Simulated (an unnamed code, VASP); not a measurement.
## Mo in VASP and in the unnamed code

INCAR

```
PREC = Accurate
ENCUT = 520
EDIFF = 1E-6
ISMEAR = 0
SIGMA = 0.15
LREAL = False
LASPH = True
NELM = 80
ALGO = Fast
ISIF = 2
LWAVE = False
LCHARG = True
LELF = True
LVHAR = True
NBANDS = 13
```

File KPOINTS:

```
Automatic mesh
0
Gamma
  20 20 20
```

File POSCAR:

```
Mo
1.0
    0.0000000000      1.9545500000      2.0754500000
    1.9545500000      0.0000000000      2.0754500000
    1.9545500000      1.9545500000      0.0000000000
Mo
1
Direct
    0.0000000000      0.0000000000      0.0000000000
```

Input for the unnamed code:

```yaml
crystal:
  lattice:
    - [0.0, 1.95455, 2.07545]
    - [1.95455, 0.0, 2.07545]
    - [1.95455, 1.95455, 0.0]
  atoms:
    - { symbol: Mo, position: [0.0, 0.0, 0.0] }
basis:
  ecutwfc: 420
kpoints:
  mp_grid: { grid: [20, 20, 20] }
hamiltonian:
  xc: lda
scf:
  occupations: { method: gaussian, width: 0.15 }
output:
  forces: true
  stress: true
  eigenvalues: true
```

Change from the starting cell: strain -0.030 along x and y, +0.030 along z, atoms carried along.

Alike in both runs: task single point; functional LDA; k mesh 20 × 20 × 20; occupations gaussian, width 0.15 eV; no spin polarisation.

```csv
,VASP,unnamed code
version,VASP 6.6.1,unnamed code
potentials or method,"VASP PAW LDA potentials, release 64 (Mo_sv)","scalar-relativistic, plane waves, PAW"
plane-wave cutoff (eV),520,420
valence electrons in the cell,14,14
```

```tsv
	VASP	unnamed code	unnamed code less VASP
gap on the k mesh at the Fermi level (eV)	none	none	-
pressure (GPa)	-8.7	-9.6	-0.93
traceless stress, the component that is largest in VASP (GPa)	5.25	5.32	+0.076
```

LDA's correlation is that of Perdew and Zunger in VASP and of Perdew and Wang (1992) in the unnamed code. A gap of «none» marks a metal or a gap that the smearing closes.
